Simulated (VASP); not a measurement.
# BaMg3H4 (P3m1) in VASP: relaxation of cell and atoms with PBE

Aim: the relaxation of cell and atoms of BaMg3H4 with PBE.

Program: VASP 6.6.1. These are calculated values, not measurements. Logs are shortened: lines on timing, memory, paths and dates and some standing lists are left out, and cuts for length are marked.

### Step 1. The cell of the first run

The structure is trigonal, space group P3m1 (No. 156). Conventional cell: a = 3.966 Å, b = 3.966 Å, c = 10.025 Å, α = 90.00°, β = 90.00°, γ = 120.00°. Within 3.3 Å of Ba (site symmetry 3m) lie 5 H at 2.53 to 3.12 Å. Mg (site symmetry 3m) has 5 H at 1.88 to 2.29 Å within 2.5 Å. Mg (site symmetry 3m) has 4 H at 2.08 to 2.31 Å within 2.8 Å. Within 2.4 Å of Mg (site symmetry 3m) lie 4 H at 1.83 to 2.29 Å. H (site symmetry 3m) has 4 Mg at 2.01 to 2.29 Å within 2.7 Å. Within 3.2 Å of H (site symmetry 3m) lie 7 Mg at 2.08 to 3.17 Å and 6 H at 2.91 to 3.10 Å. Within 2.5 Å of H (site symmetry 3m) lie 4 Mg at 1.88 to 2.31 Å. H (site symmetry 3m) has 1 Mg at 1.83 Å within 2.4 Å.

### Step 2. Relaxation of cell and atoms, PBE

File INCAR:

```
SYSTEM = BaMg3H4
PREC     = Accurate       ! precision mode
ENCUT    = 840            ! plane-wave cutoff, eV
EDIFF    = 1E-7           ! SCF threshold, eV
ISMEAR   = 0              ! smearing method
SIGMA    = 0.1            ! smearing width, eV
LREAL    = .False.        ! projectors in reciprocal space
LASPH    = .True.         ! aspherical terms in the spheres
NELM     = 120            ! most SCF steps
ALGO     = Normal         ! electronic algorithm
ISIF     = 3              ! what is computed and relaxed
LWAVE    = .False.        ! write WAVECAR
LCHARG   = .False.        ! write CHGCAR
GGA      = PE             ! functional
IBRION   = 2              ! ionic algorithm
NSW      = 90             ! ionic steps
EDIFFG   = -0.04          ! ionic threshold
GGA_COMPAT= .False.      
NELMIN   = 4
```

File KPOINTS:

```
regular mesh
0
Gamma
  6 6 2
  0 0 0
```

File POSCAR:

```
BaMg3H4
1.0
    3.9655417338      0.0000000000      0.0000000000
   -1.9827708669      3.4342598812      0.0000000000
    0.0000000000      0.0000000000     10.0249432217
Ba Mg H
1 3 4
Direct
    0.0000000000      0.0000000000      0.6849544865
    0.0000000000      0.0000000000      0.1858741422
    0.3333333333      0.6666666667      0.4019067102
    0.6666666667      0.3333333333      0.9759132475
    0.0000000000      0.0000000000      0.9858657839
    0.3333333333      0.6666666667      0.1940269766
    0.0000000000      0.0000000000      0.3733241549
    0.6666666667      0.3333333333      0.7931980481
```

Potentials or basis: VASP PAW PBE potentials, release 64 (Ba_sv, Mg_sv, H).

Started as:

```
$ cat potpaw_PBE.64/Ba_sv/POTCAR potpaw_PBE.64/Mg_sv/POTCAR potpaw_PBE.64/H/POTCAR > POTCAR
$ mpirun -np 1 vasp_std > vasp.out
```

OUTCAR:

```text
SYSTEM = BaMg3H4
   PREC = Accurate
   ENCUT = 840
   EDIFF = 1E-7
   ISMEAR = 0
   LREAL = .False.
   LASPH = .True.
   NELM = 120
   ISIF = 3
   GGA = PE
   IBRION = 2
   NSW = 90
   EDIFFG = -0.04
   NELMIN = 4

 ion  position               nearest neighbor table
   1  0.000  0.000  0.685-   8 2.53   8 2.53   8 2.53
   2  0.000  0.000  0.186-
   3  0.333  0.667  0.402-
   4  0.667  0.333  0.976-
   5  0.000  0.000  0.986-
   6  0.333  0.667  0.194-
   7  0.000  0.000  0.373-
   8  0.667  0.333  0.793-   1 2.53   1 2.53   1 2.53

  LATTYP: Found a hexagonal cell.
 ALAT       =     3.9655417338
 C/A-ratio  =     2.5280135464

  Lattice vectors:

 A1 = (   3.9655417338,   0.0000000000,   0.0000000000)
 A2 = (  -1.9827708669,   3.4342598812,   0.0000000000)
 A3 = (   0.0000000000,   0.0000000000,  10.0249432217)

Analysis of symmetry for initial positions (statically):
=====================================================================
 Subroutine PRICEL returns:
 Original cell was already a primitive cell.

 Routine SETGRP: Setting up the symmetry group for a
 hexagonal supercell.

 Subroutine GETGRP returns: Found  6 space group operations
 (whereof  6 operations were pure point group operations)
 out of a pool of 24 trial point group operations.

The static configuration has the point symmetry C_3v.

Analysis of symmetry for dynamics (positions and initial velocities):
=====================================================================
 Subroutine PRICEL returns:
 Original cell was already a primitive cell.

 Routine SETGRP: Setting up the symmetry group for a
 hexagonal supercell.

 Subroutine GETGRP returns: Found  6 space group operations
 (whereof  6 operations were pure point group operations)
 out of a pool of 24 trial point group operations.

The dynamic configuration has the point symmetry C_3v.

 Subroutine INISYM returns: Found  6 space group operations
 (whereof  6 operations are pure point group operations),
 and found     1 'primitive' translations

----------------------------------------------------------------------------------------

                                     Primitive cell

  volume of cell :     136.5267

  direct lattice vectors                    reciprocal lattice vectors
     3.965541734  0.000000000  0.000000000     0.252172356  0.145591777  0.000000000
    -1.982770867  3.434259881  0.000000000     0.000000000  0.291183555  0.000000000
     0.000000000  0.000000000 10.024943222     0.000000000  0.000000000  0.099751188

  length of vectors
     3.965541734  3.965541734 10.024943222     0.291183555  0.291183555  0.099751188

  position of ions in fractional coordinates (direct lattice)
     0.000000000  0.000000000  0.684954486
     0.000000000  0.000000000  0.185874142
     0.333333333  0.666666667  0.401906710
     0.666666667  0.333333333  0.975913248
     0.000000000  0.000000000  0.985865784
     0.333333333  0.666666667  0.194026977
     0.000000000  0.000000000  0.373324155
     0.666666667  0.333333333  0.793198048

  ion indices of the primitive-cell ions
   primitive index   ion index
                 1           1
                 2           2
                 3           3
                 4           4
                 5           5
                 6           6
                 7           7
                 8           8

----------------------------------------------------------------------------------------

 KPOINTS: regular mesh

Automatic generation of k-mesh.
 Grid dimensions read from file:
 generate k-points for:    6    6    2

 Generating k-lattice:

  Cartesian coordinates                     Fractional coordinates (reciprocal lattice)
     0.042028726  0.024265296  0.000000000     0.166666667 -0.000000000  0.000000000
     0.000000000  0.048530592  0.000000000     0.000000000  0.166666667  0.000000000
     0.000000000  0.000000000  0.049875594     0.000000000  0.000000000  0.500000000

  Length of vectors
     0.048530592  0.048530592  0.049875594

  Shift w.r.t. Gamma in fractional coordinates (k-lattice)
     0.000000000  0.000000000  0.000000000

 Subroutine IBZKPT returns following result:
 ===========================================

 Found     14 irreducible k-points:

 Following reciprocal coordinates:
            Coordinates               Weight
  0.000000  0.000000  0.000000      1.000000
  0.166667 -0.000000  0.000000      6.000000
  0.333333 -0.000000  0.000000      6.000000
  0.500000 -0.000000  0.000000      3.000000
  0.166667  0.166667  0.000000      6.000000
  0.333333  0.166667  0.000000     12.000000
  0.333333  0.333333  0.000000      2.000000
  0.000000  0.000000  0.500000      1.000000
  0.166667 -0.000000  0.500000      6.000000
  0.333333 -0.000000  0.500000      6.000000
  0.500000 -0.000000  0.500000      3.000000
  0.166667  0.166667  0.500000      6.000000
  0.333333  0.166667  0.500000     12.000000
  0.333333  0.333333  0.500000      2.000000
   k-points           NKPTS =     14   k-points in BZ     NKDIM =     14   number of bands    NBANDS=     27
   number of dos      NEDOS =    301   number of ions     NIONS =      8
   total plane-waves  NPLWV = 153600
   dimension x,y,z NGX =    40 NGY =   40 NGZ =   96
   dimension x,y,z NGXF=    80 NGYF=   80 NGZF=  192
   ions per type =               1   3   4
   NGX,Y,Z   is equivalent  to a cutoff of  16.77, 16.77, 15.92 a.u.
   NGXF,Y,Z  is equivalent  to a cutoff of  33.54, 33.54, 31.84 a.u.
 SYSTEM =  BaMg3H4
   PREC   = accura    normal or accurate (medium, high low for compatibility)
   ISTART =      0    job   : 0-new  1-cont  2-samecut
   ICHARG =      2    charge: 1-file 2-atom 10-const
   ISPIN  =      1    spin polarized calculation?
   LNONCOLLINEAR =      F non collinear calculations
   LSORBIT =      F    spin-orbit coupling
   LASPH  =      T    aspherical Exc in radial PAW
   ENCUT  =  840.0 eV  61.74 Ry    7.86 a.u.   9.37  9.37 23.69*2*pi/ulx,y,z
   NELM   =    120;   NELMIN=  4; NELMDL= -5     # of ELM steps
   EDIFF  = 0.1E-06   stopping-criterion for ELM
   LREAL  =      F    real-space projection
   EDIFFG = -.4E-01   stopping-criterion for IOM
   NSW    =     90    number of steps for IOM
   IBRION =      2    ionic relax: 0-MD 1-quasi-New 2-CG
   NFREE  =      1    steps in history (QN), initial steepest desc. (CG)
   ISIF   =      3    stress and relaxation
   ISYM   =      2    0-nonsym 1-usesym 2-fastsym
   POTIM  = 0.5000    time-step for ionic-motion
   TEBEG  =    0.0;   TEEND  =   0.0 temperature during run
   PSTRESS=    0.0 pullay stress
   NELECT =      44.0000    total number of electrons
   NUPDOWN=      -1.0000    fix difference up-down
   EMIN   =  10.00;   EMAX   =-10.00  energy-range for DOS
   EFERMI =   0.00;   METHOD = LEGACY
   ISMEAR =     0;   SIGMA  =   0.10  broadening in eV -4-tet -1-fermi 0-gaus
   EFERMI_NEDOS =   21; number of points for ismear=-14 and -15
   IALGO  =     38    algorithm
   IMIX   =      4    mixing-type and parameters
     AMIX     =   0.40;   BMIX     =  1.00
     AMIX_MAG =   1.60;   BMIX_MAG =  1.00
  volume/ion in A,a.u.               =      17.07       115.17
  Fermi-wavevector in a.u.,A,eV,Ry     =   1.122414  2.121055 17.140808  1.259814
  Thomas-Fermi vector in A             =   2.259074
   LORBIT       =      0    0 simple, 1 ext, 2 COOP (PROOUT), +10 PAW based schemes
   GGA     = PE    functional components
   LHFCALC =     F    Hartree Fock is set to
   AEXX    =    0.0000 exact exchange contribution
   IVDW    =     0    specifies the selected vdW correction
   LEPSILON=     F    determine dielectric tensor
   LRPA    =     F    only Hartree local field effects (RPA)
 conjugate gradient relaxation of ions
 non-spin polarized calculation
 Gauss-broadening in eV      SIGMA  =   0.10
  energy-cutoff  :      840.00
  volume of cell :      136.53
 maximum number of plane-waves:      7584
 NGX is ok and might be reduce to    40

--------------------------------------- Ionic step        1  -------------------------------------------

 number of electron      44.0000002 magnetization

 Free energy of the ion-electron system (eV)
  ---------------------------------------------------
  ext. energy  EPLUGINS =         0.00000000
  ---------------------------------------------------
  free energy    TOTEN  =       -19.55557801 eV

  energy without entropy =      -19.53859232  energy(sigma->0) =      -19.54708517

------------------------ aborting loop because EDIFF is reached ----------------------------------------

  FORCE on cell =-STRESS in cart. coord.  units (eV):
  Direction    XX          YY          ZZ          XY          YZ          ZX
  --------------------------------------------------------------------------------------
  -------------------------------------------------------------------------------------
  Total       -0.1261913     -0.1261913      0.4274532      0.0000000     -0.0000000     -0.0000000
  in kB       -1.4808880     -1.4808880      5.0162770      0.0000000     -0.0000000     -0.0000000
  external PRESSURE =       0.6848337 kB  Pullay stress =       0.0000000 kB
[... 107 lines left out ...]
  FREE ENERGIE OF THE ION-ELECTRON SYSTEM (eV)
  ---------------------------------------------------
  free  energy   TOTEN  =       -19.5592379493 eV

  energy  without entropy=      -19.5423076797  energy(sigma->0) =      -19.55077281

[... ionic steps 4 to 9 ...]

--------------------------------------- Ionic step       10  -------------------------------------------

 number of electron      43.9999994 magnetization

------------------------ aborting loop because EDIFF is reached ----------------------------------------

  FORCE on cell =-STRESS in cart. coord.  units (eV):
  Direction    XX          YY          ZZ          XY          YZ          ZX
  --------------------------------------------------------------------------------------
  -------------------------------------------------------------------------------------
  Total       -0.0507020     -0.0507020     -0.2790109      0.0000000      0.0000000     -0.0000000
  in kB       -0.5945206     -0.5945206     -3.2716178      0.0000000      0.0000000     -0.0000000
  external PRESSURE =      -1.4868863 kB  Pullay stress =       0.0000000 kB
[... 69 lines left out ...]
  energy  without entropy=      -19.5536491955  energy(sigma->0) =      -19.56112872

--------------------------------------- Ionic step       12  -------------------------------------------

 number of electron      44.0000003 magnetization

 Free energy of the ion-electron system (eV)
  ---------------------------------------------------
  ext. energy  EPLUGINS =         0.00000000
  ---------------------------------------------------
  free energy    TOTEN  =       -19.56907310 eV

  energy without entropy =      -19.55413868  energy(sigma->0) =      -19.56160589

 E-fermi :   2.2773     XC(G=0):  -8.4971

 val. band max:        2.2450842517   @ k =   0.3333   0.1667   0.0000
 cond. band min:       2.3178485521   @ k =   0.5000  -0.0000   0.0000
 fundamental gap:      0.0727643004
 Fermi energy:         2.2772865064

 k-point     1 :       0.0000    0.0000    0.0000
  band No.  band energies     occupation
      1     -74.3641      2.00000
      2     -74.3334      2.00000
      3     -73.9773      2.00000
      4     -41.1315      2.00000
      5     -41.1315      2.00000
      6     -41.1058      2.00000
[... 444 lines left out ...]
  FREE ENERGIE OF THE ION-ELECTRON SYSTEM (eV)
  ---------------------------------------------------
  free  energy   TOTEN  =       -19.5690731008 eV

  energy  without entropy=      -19.5541386793  energy(sigma->0) =      -19.56160589

 reached required accuracy - stopping structural energy minimisation
```

Wall time 13 min (1 thread of Intel Xeon Platinum 8124M at 3.00GHz (Skylake/Cascade Lake), shared host); peak memory 0.49 GiB.

What came out:

```yaml
Free_energy: -19.5691 eV
Relaxed_volume: 17.03 Å³/atom
Relaxed_cell: a = 3.898 Å, b = 3.898 Å, c = 10.354 Å, α = 90.00°, β = 90.00°, γ = 120.00°
Space_group_after_relaxing_to_0.1_Å: P3m1 (No. 156)
Energy_gained_by_relaxing: 1.7 meV/atom
Ionic_steps: 12
Pressure_after_relaxing: 0.0 GPa
Largest_force_after_relaxing: 0.029 eV/Å
Band_gap_on_the_k_mesh: zero (bands 22 and 23 overlap by 1.24 eV)
```

Forces in eV/Å, atoms in the order of the input:
```
Ba   0.000  0.000 -0.008
Mg   0.000  0.000 -0.017
Mg   0.000  0.000  0.029
Mg   0.000  0.000 -0.009
H    0.000  0.000  0.021
H    0.000  0.000 -0.018
H    0.000  0.000  0.000
H    0.000  0.000  0.003
```

The path:
| step | energy change (eV) | largest force (eV/Å) | pressure (GPa) | volume (Å³) |
| --- | --- | --- | --- | --- |
| 1 | 0.0000 | 0.1125 | 0.07 | 136.53 |
| 2 | -0.0020 | 0.0578 | 0.01 | 136.67 |
| 3 | -0.0037 | 0.1087 | -0.13 | 136.97 |
| 4 | -0.0055 | 0.1036 | -0.09 | 136.78 |
| 5 | -0.0091 | 0.0880 | 0.05 | 136.19 |
| 6 | -0.0075 | 0.1675 | 0.36 | 135.00 |
| 7 | -0.0099 | 0.0760 | 0.16 | 135.76 |
| 8 | -0.0118 | 0.0540 | 0.09 | 135.96 |
| 9 | -0.0129 | 0.0543 | 0.01 | 136.19 |
| 10 | -0.0116 | 0.1001 | -0.15 | 136.64 |
| 11 | -0.0130 | 0.0539 | -0.03 | 136.30 |
| 12 | -0.0135 | 0.0285 | -0.02 | 136.23 |

Final structure:
```
Ba Mg H
1.0
     3.89778    0.00000    0.00000
    -1.94889    3.37558    0.00000
     0.00000    0.00000   10.35395
Ba Mg H
1 3 4
Direct
  0.00000 0.00000 0.68404
  0.00000 0.00000 0.18374
  0.33333 0.66667 0.39886
  0.66667 0.33333 0.97600
  0.00000 0.00000 0.99127
  0.33333 0.66667 0.19592
  0.00000 0.00000 0.36595
  0.66667 0.33333 0.79927
```

Caveat: spin-orbit coupling is left out, which moves the levels of the heavy elements.

The gap in the log of VASP goes by the Fermi energy; the results here count the filled bands.